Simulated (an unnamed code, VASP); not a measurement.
One calculation of CuI, two programs

File POSCAR:

```
CuI
1.0
    3.4890302590     -3.5780618125      0.0000000000
    3.4890302590      3.5780618125      0.0000000000
    0.0000000000      0.0000000000      4.3038571491
Cu I
2 2
Direct
    0.4163836768      0.5836163232      0.7500000000
    0.5836163232      0.4163836768      0.2500000000
    0.7794249981      0.2205750019      0.7500000000
    0.2205750019      0.7794249981      0.2500000000
```

Contents of INCAR.step1:

```
PREC = Accurate ; ENCUT = 520
EDIFF = 1E-5 ; ISMEAR = 0
SIGMA = 0.01 ; LREAL = F
LASPH = T ; NELM = 100
ALGO = Normal ; ISIF = 2
LWAVE = T ; GGA = PE
NBANDS = 26 ; KPAR = 2
```

File INCAR.step2:

```
PREC = Accurate ; ENCUT = 520
EDIFF = 1E-6 ; ISMEAR = 0
SIGMA = 0.01 ; LREAL = F
LASPH = T ; NELM = 100
ALGO = Normal ; ISIF = 2
LWAVE = F ; LCHARG = T
GGA = PE ; LHFCALC = T
HFSCREEN = 0.2079 ; PRECFOCK = Normal
LVHAR = T ; ISTART = 1
NBANDS = 26 ; KPAR = 2
```

KPOINTS

```
Automatic mesh
0
Gamma
  4 4 4
```

Input for the unnamed code:

```yaml
crystal:
  lattice:
    - [3.489030259, -3.5780618125, 0.0]
    - [3.489030259, 3.5780618125, 0.0]
    - [0.0, 0.0, 4.3038571491]
  atoms:
    - { symbol: Cu, position: [0.4163836768, 0.5836163232, 0.75] }
    - { symbol: Cu, position: [0.5836163232, 0.4163836768, 0.25] }
    - { symbol: I, position: [0.7794249981, 0.2205750019, 0.75] }
    - { symbol: I, position: [0.2205750019, 0.7794249981, 0.25] }
kpoints:
  mp_grid: { grid: [4, 4, 4] }
  band_path:
    path:
      - [0.0, 0.0, 0.0]
      - [-0.5, 0.5, 0.0]
      - [-0.487713476, 0.512286524, 0.0]
      - [0.487713476, 0.487713476, 0.0]
      - [0.0, 0.0, 0.5]
      - [0.487713476, 0.487713476, 0.5]
      - [-0.487713476, 0.512286524, 0.5]
      - [-0.5, 0.5, 0.5]
      - [0.0, 0.5, 0.0]
    npoints: 1
hamiltonian:
  xc: hse06
scf:
  occupations: { method: fixed }
  n_extra_bands: 5
output:
  forces: true
  stress: true
  eigenvalues: true
```

Change from the starting cell: hydrostatic strain -0.4%.

Alike in both runs: task single point; functional HSE06; k mesh 4 × 4 × 4; no spin polarisation.

|  | VASP | unnamed code |
| --- | --- | --- |
| version | VASP 6.6.1 | unnamed code |
| potentials or method | VASP PAW PBE potentials, release 64 (Cu, I) | plane waves, PAW |
| plane-wave cutoff (eV) | 520 | 420 |
| occupations | gaussian, width 0.01 eV | fixed |
| valence electrons in the cell | 36 | 72 |

VASP gave:

| Item | Value |
| --- | --- |
| gap on the k mesh at the Fermi level (eV) | 2.15 |
| pressure (GPa) | 2.5 |
| traceless stress, the component that is largest in VASP (GPa) | 1.17 |
| rms of the force components (eV/Å) | 0.075 |

Problem. Which values does the unnamed code return?

Solution. gap on the k mesh at the Fermi level (eV): 2.19; pressure (GPa): 2.6; traceless stress, the component that is largest in VASP (GPa): 1.18; rms of the force components (eV/Å): 0.072.

Atom by atom the forces differ by 0.003 eV/Å (rms over components). VASP's potentials hold 36 valence electrons a cell and the unnamed code's 72, so a difference there can come from the potentials and not from the codes. The unnamed code's warnings: stress exchange threshold loose, stress scf threshold loose.

Spin-orbit coupling is off throughout.

Cost of the runs:

- unnamed code: 167 s of wall time on 4 threads of an Arm Neoverse N1, started by `dft run input.yaml --threads 4 --pin off --max-ram 3686MiB --backend cpu --events-out ev --progress --plain --runs-dir out`.

Each time is that of a single run on a shared host, so it is rough. A time includes anything else that the run computed. The unnamed code was a development build.
